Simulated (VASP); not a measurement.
Write the native input for VASP 6.6.1 that does the following.

* Task: relaxation of cell and atoms
* Functional: r2SCAN
* Potentials or basis: VASP PAW PBE potentials, release 64 (In_d, P)
* Cutoff: 550 eV
* k mesh: 8 × 8 × 8
* Occupations: gaussian, width 0.01 eV
* Spin: no spin polarisation
* Dipole correction: no
* Further INCAR settings: ALGO = Normal; EDIFF = 1e-07; IBRION = 2; EDIFFG = -0.005; NSW = 80; ISIF = 3

Crystal: InP.

```
CELL_PARAMETERS angstrom
0.00000 2.95198 2.95198
2.95198 0.00000 2.95198
2.95198 2.95198 0.00000
ATOMIC_POSITIONS crystal
In 0.00000 0.00000 0.00000
P 0.75000 0.75000 0.75000
```

The input as run:

POSCAR

```
InP
1.0
    0.0000000000      2.9519764000      2.9519764000
    2.9519764000      0.0000000000      2.9519764000
    2.9519764000      2.9519764000      0.0000000000
In P
1 1
Direct
    0.0000000000      0.0000000000      0.0000000000
    0.7500000000      0.7500000000      0.7500000000
```

INCAR.step1

```
SYSTEM = InP
PREC = Accurate
ENCUT = 550
ISMEAR = 0
SIGMA = 0.01
LREAL = .FALSE.
LASPH = .TRUE.
NELM = 120
GGA = PE
ALGO = Normal
EDIFF = 1E-5
LWAVE = .TRUE.
LCHARG = .FALSE.
GGA_COMPAT = .FALSE.
IBRION = 2
ISIF = 3
EDIFFG = -0.005
NELMIN = 4
NSW = 100
```

INCAR.step2

```
SYSTEM = InP
PREC = Accurate
ENCUT = 550
EDIFF = 1E-7
ISMEAR = 0
SIGMA = 0.01
LREAL = .FALSE.
LASPH = .TRUE.
NELM = 120
ALGO = Normal
ISIF = 3
LWAVE = .FALSE.
LCHARG = .FALSE.
METAGGA = R2SCAN
LMIXTAU = .TRUE.
IBRION = 2
NSW = 80
EDIFFG = -0.005
ISTART = 1
GGA_COMPAT = .FALSE.
NELMIN = 4
```

KPOINTS

```
Automatic mesh
0
G
  8 8 8
  0 0 0
```

Potentials or basis: VASP PAW PBE potentials, release 64 (In_d, P).

Command:

```bash
$ cat potpaw_PBE.64/In_d/POTCAR potpaw_PBE.64/P/POTCAR > POTCAR
$ cp INCAR.step1 INCAR
$ mpirun -np 1 vasp_std > vasp.out
$ cp INCAR.step2 INCAR
$ mpirun -np 1 vasp_std > vasp.out
```

Results of the run:

- Pressure after relaxing: 0.0 GPa
- Band gap on the k mesh: 1.04 eV

Caveat: the relaxation stopped at its first step, so nothing moved; the PAW data sets were made with another functional, which shifts forces and pressure a little; spin-orbit coupling is left out, which moves the levels of the heavy elements.

It took 80 s on 1 thread of Intel Xeon 8481C (shared host), peak memory 0.19 GiB.
